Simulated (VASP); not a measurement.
# Ti (P6/mmm) in VASP: notebook

Ti is run at these levels: LDA; tasks: relaxation of shape and atoms at fixed volume, single point.

All numbers are computed with VASP 6.6.1; they aren't measurements. Logs are shortened: lines on timing, memory, paths and dates and some standing lists are left out, and cuts for length are marked.

## Step 1: The cell of the first run

The structure is hexagonal, space group P6/mmm (No. 191). Conventional cell: a = 4.540 Å, b = 4.540 Å, c = 2.822 Å, α = 90.00°, β = 90.00°, γ = 120.00°. Ti (site symmetry 6/mmm) has 14 Ti at 2.82 to 2.98 Å within 3.7 Å. Ti (site symmetry -6m2) has 11 Ti at 2.62 to 2.98 Å within 3.5 Å.

This isn't the form of Ti at room conditions, which is hcp.

## Step 2: Relaxation of shape and atoms at fixed volume, LDA (16.79 Å³/atom)

File INCAR:

```
ALGO     = All            # electronic algorithm
EDIFF    = 1E-7           # SCF threshold, eV
EDIFFG   = -0.01          # ionic threshold
ENCUT    = 550            # plane-wave cutoff, eV
GGA      = CA             # functional
GGA_COMPAT= False        
IBRION   = 2              # ionic algorithm
ISEARCH  = 1            
ISIF     = 4              # what is computed and relaxed
ISMEAR   = 0              # smearing method
KPAR     = 4            
LASPH    = True           # aspherical terms in the spheres
LCHARG   = False          # write CHGCAR
LREAL    = False          # projectors in reciprocal space
LWAVE    = False          # write WAVECAR
NELM     = 300            # most SCF steps
NELMIN   = 4            
NSW      = 50             # ionic steps
PREC     = Accurate       # precision mode
SIGMA    = 0.1            # smearing width, eV
```

File KPOINTS:

```
k-points
0
Gamma
  12 12 14
```

File POSCAR:

```
Ti
1.0
    4.5402854193      0.0000000028      0.0000000000
   -2.2701427121      3.9320025122      0.0000000000
    0.0000000000      0.0000000000      2.8221967352
Ti
3
Direct
    0.0000000000      0.0000000000      0.0000000000
    0.3333333333      0.6666666667      0.5000000000
    0.6666666667      0.3333333333      0.5000000000
```

Potentials or basis: VASP PAW LDA potentials, release 64 (Ti_sv).

Started as:

```
cat potpaw_LDA.64/Ti_sv/POTCAR > POTCAR
mpirun -np 4 vasp_std > vasp.out
```

OUTCAR:

```text
EDIFF = 1E-7
   EDIFFG = -0.01
   ENCUT = 550
   GGA = CA
   IBRION = 2
   ISIF = 4
   ISMEAR = 0
   LASPH = True
   LREAL = False
   NELM = 300
   NELMIN = 4
   NSW = 50
   PREC = Accurate

 ion  position               nearest neighbor table
   1  0.000  0.000  0.000-
   2  0.333  0.667  0.500-   3 2.62   3 2.62   3 2.62
   3  0.667  0.333  0.500-   2 2.62   2 2.62   2 2.62

  LATTYP: Found a hexagonal cell.
 ALAT       =     4.5402854193
 C/A-ratio  =     0.6215901589

  Lattice vectors:

 A1 = (   4.5402854193,   0.0000000028,   0.0000000000)
 A2 = (  -2.2701427121,   3.9320025122,   0.0000000000)
 A3 = (   0.0000000000,   0.0000000000,   2.8221967352)

Analysis of symmetry for initial positions (statically):
=====================================================================
 Subroutine PRICEL returns:
 Original cell was already a primitive cell.

 Routine SETGRP: Setting up the symmetry group for a
 hexagonal supercell.

 Subroutine GETGRP returns: Found 24 space group operations
 (whereof 24 operations were pure point group operations)
 out of a pool of 24 trial point group operations.

The static configuration has the point symmetry D_6h.

Analysis of symmetry for dynamics (positions and initial velocities):
=====================================================================
 Subroutine PRICEL returns:
 Original cell was already a primitive cell.

 Routine SETGRP: Setting up the symmetry group for a
 hexagonal supercell.

 Subroutine GETGRP returns: Found 24 space group operations
 (whereof 24 operations were pure point group operations)
 out of a pool of 24 trial point group operations.

The dynamic configuration has the point symmetry D_6h.

 Subroutine INISYM returns: Found 24 space group operations
 (whereof 24 operations are pure point group operations),
 and found     1 'primitive' translations

----------------------------------------------------------------------------------------

                                     Primitive cell

  volume of cell :      50.3830

  direct lattice vectors                    reciprocal lattice vectors
     4.540285419  0.000000003  0.000000000     0.220250470  0.127161669  0.000000000
    -2.270142712  3.932002512  0.000000000    -0.000000000  0.254323337  0.000000000
     0.000000000  0.000000000  2.822196735     0.000000000  0.000000000  0.354333909

  length of vectors
     4.540285419  4.540285419  2.822196735     0.254323337  0.254323337  0.354333909

  position of ions in fractional coordinates (direct lattice)
     0.000000000  0.000000000  0.000000000
     0.333333333  0.666666667  0.500000000
[... 82 lines left out ...]
   NSW    =     50    number of steps for IOM
   IBRION =      2    ionic relax: 0-MD 1-quasi-New 2-CG
   NFREE  =      1    steps in history (QN), initial steepest desc. (CG)
   ISIF   =      4    stress and relaxation
   ISYM   =      2    0-nonsym 1-usesym 2-fastsym
   POTIM  = 0.5000    time-step for ionic-motion
   TEBEG  =    0.0;   TEEND  =   0.0 temperature during run
   PSTRESS=    0.0 pullay stress
   NELECT =      36.0000    total number of electrons
   NUPDOWN=      -1.0000    fix difference up-down
   EMIN   =  10.00;   EMAX   =-10.00  energy-range for DOS
   EFERMI =   0.00;   METHOD = LEGACY
   ISMEAR =     0;   SIGMA  =   0.10  broadening in eV -4-tet -1-fermi 0-gaus
   EFERMI_NEDOS =   21; number of points for ismear=-14 and -15
   IALGO  =     58    algorithm
   IMIX   =      4    mixing-type and parameters
     AMIX     =   0.40;   BMIX     =  1.00
     AMIX_MAG =   1.60;   BMIX_MAG =  1.00
  volume/ion in A,a.u.               =      16.79       113.33
  Fermi-wavevector in a.u.,A,eV,Ry     =   1.463573  2.765751 29.144286  2.142045
  Thomas-Fermi vector in A             =   2.579651
   LORBIT       =      0    0 simple, 1 ext, 2 COOP (PROOUT), +10 PAW based schemes
   GGA     = CA    functional components
   LHFCALC =     F    Hartree Fock is set to
   AEXX    =    0.0000 exact exchange contribution
   IVDW    =     0    specifies the selected vdW correction
   LEPSILON=     F    determine dielectric tensor
   LRPA    =     F    only Hartree local field effects (RPA)
 conjugate gradient relaxation of ions
 non-spin polarized calculation
 Gauss-broadening in eV      SIGMA  =   0.10
  energy-cutoff  :      550.00
  volume of cell :       50.38
 maximum number of plane-waves:      1495
 NGX is ok and might be reduce to    36

 number of electron      36.0000000 magnetization

 Free energy of the ion-electron system (eV)
  ---------------------------------------------------
  ext. energy  EPLUGINS =         0.00000000
  ---------------------------------------------------
  free energy    TOTEN  =       -25.66248743 eV

  energy without entropy =      -25.64792150  energy(sigma->0) =      -25.65520447

 E-fermi :   8.3340     XC(G=0): -11.9457

 val. band max:        8.3193035062   @ k =   0.3333   0.1667   0.0714
 cond. band min:       8.3416413341   @ k =   0.2500   0.2500   0.3571
 fundamental gap:      0.0223378279
 Fermi energy:         8.3339540976

 k-point     1 :       0.0000    0.0000    0.0000
  band No.  band energies     occupation
      1     -47.8223      2.00000
      2     -47.5543      2.00000
      3     -47.3688      2.00000
      4     -24.5329      2.00000
      5     -24.5329      2.00000
      6     -24.4304      2.00000
[... 589 lines left out ...]
     21       9.0137      0.00000
     22       9.4447      0.00000

 [... further k-points ...]

------------------------ aborting loop because EDIFF is reached ----------------------------------------

  FORCE on cell =-STRESS in cart. coord.  units (eV):
  Direction    XX          YY          ZZ          XY          YZ          ZX
  --------------------------------------------------------------------------------------
  -------------------------------------------------------------------------------------
  Total       -2.1072823     -2.1072823     -2.1489928      0.0000000      0.0000000      0.0000000
  in kB      -67.0114592    -67.0114592    -68.3378492      0.0000000      0.0000000      0.0000000
  external PRESSURE =     -67.4535892 kB  Pullay stress =       0.0000000 kB

 VOLUME and BASIS-vectors are now :
 -----------------------------------------------------------------------------
  energy-cutoff  :      550.00
  volume of cell :       50.38
      direct lattice vectors                 reciprocal lattice vectors
     4.540285419  0.000000003  0.000000000     0.220250470  0.127161669  0.000000000
    -2.270142712  3.932002512  0.000000000    -0.000000000  0.254323337  0.000000000
     0.000000000  0.000000000  2.822196735     0.000000000  0.000000000  0.354333909

 POSITION                                       TOTAL-FORCE (eV/Angst)
 -----------------------------------------------------------------------------------
      0.00000      0.00000      0.00000        -0.000000      0.000000     -0.000000
     -0.00000      2.62134      1.41110         0.000000      0.000000      0.000000
      2.27014      1.31067      1.41110        -0.000000     -0.000000     -0.000000
 -----------------------------------------------------------------------------------
    total drift:                                0.000000      0.000000     -0.000000

  FREE ENERGIE OF THE ION-ELECTRON SYSTEM (eV)
  ---------------------------------------------------
  free  energy   TOTEN  =       -25.6624874313 eV

  energy  without entropy=      -25.6479207587  energy(sigma->0) =      -25.65520410

 reached required accuracy - stopping structural energy minimisation
```

OSZICAR:

```text
N       E                     dE             d eps       ncg     rms           ort
DAV:   1     0.428607948181E+03    0.42861E+03   -0.19959E+04  3344   0.217E+03
DAV:   2     0.217785431165E+02   -0.40683E+03   -0.40264E+03  3344   0.576E+02
DAV:   3    -0.245073989398E+02   -0.46286E+02   -0.45443E+02  3344   0.163E+02
DAV:   4    -0.286713081922E+02   -0.41639E+01   -0.41374E+01  3344   0.413E+01
DAV:   5    -0.288533592782E+02   -0.18205E+00   -0.18186E+00  3344   0.785E+00
SDA:   6    -0.212583506586E+02    0.75950E+01   -0.18186E+00  3344   0.277E+02   0.000E+00
CGA:   7    -0.246556590291E+02   -0.33973E+01   -0.33975E+01  3344   0.302E+01  -0.101E-02
CGA:   8    -0.254436148100E+02   -0.78796E+00   -0.79183E+00  3344   0.685E+00  -0.443E-01
CGA:   9    -0.255571592700E+02   -0.11354E+00   -0.11344E+00  3344   0.296E+00  -0.174E-02
CGA:  10    -0.256169154211E+02   -0.59756E-01   -0.59836E-01  3344   0.180E+00  -0.657E-02
CGA:  11    -0.256454598861E+02   -0.28544E-01   -0.28561E-01  3344   0.408E-01   0.136E-03
CGA:  12    -0.256552486925E+02   -0.97888E-02   -0.97937E-02  3344   0.149E-01  -0.602E-04
[... 32 lines left out ...]
CGA:  45    -0.256624868273E+02   -0.21258E-06   -0.21256E-06  3344   0.608E-06  -0.185E-08
CGA:  46    -0.256624870071E+02   -0.17981E-06   -0.17991E-06  3344   0.773E-06  -0.802E-09
SDA:  47    -0.256624871488E+02   -0.14176E-06   -0.14122E-06  3344   0.550E-06   0.740E-09
CGA:  48    -0.256624872293E+02   -0.80499E-07   -0.80077E-07  3344   0.511E-06   0.355E-08
CGA:  49    -0.256624873479E+02   -0.11854E-06   -0.11886E-06  3344   0.194E-06   0.422E-08
CGA:  50    -0.256624874313E+02   -0.83459E-07   -0.84603E-07  3344   0.186E-06  -0.535E-08
   1 F= -.25662487E+02 E0= -.25655204E+02  d E =-.256625E+02
```

CONTCAR:

```text
Ti
   1.00000000000000
     4.5402854193000000    0.0000000028000000    0.0000000000000000
    -2.2701427121000002    3.9320025122000000    0.0000000000000000
     0.0000000000000000    0.0000000000000000    2.8221967351999999
  Ti
     3
Direct
     0.0000000000000000    0.0000000000000000    0.0000000000000000
     0.3333333332999970    0.6666666667000030    0.5000000000000000
     0.6666666667000030    0.3333333332999970    0.5000000000000000

  0.00000000E+00  0.00000000E+00  0.00000000E+00
  0.00000000E+00  0.00000000E+00  0.00000000E+00
  0.00000000E+00  0.00000000E+00  0.00000000E+00
```

It took 50 s on 4 MPI ranks of Intel Xeon 6975P-C (Granite Rapids), shared host; peak memory 0.39 GiB.

What came out:

```
Free energy             : -25.6625 eV
Pressure after relaxing : -6.7 GPa
Band gap on the k mesh  : zero (bands 18 and 19 overlap by 0.33 eV)
```

Final structure:
```yaml
crystal:
  lattice:
    - [4.54029, 0.00000, 0.00000]
    - [-2.27014, 3.93200, 0.00000]
    - [0.00000, 0.00000, 2.82220]
  atoms:
    - { symbol: Ti, position: [0.00000, 0.00000, 0.00000] }
    - { symbol: Ti, position: [0.33333, 0.66667, 0.50000] }
    - { symbol: Ti, position: [0.66667, 0.33333, 0.50000] }
```

[end of part 1 of 2]

The gap in the log of VASP goes by the Fermi energy; the results here count the filled bands.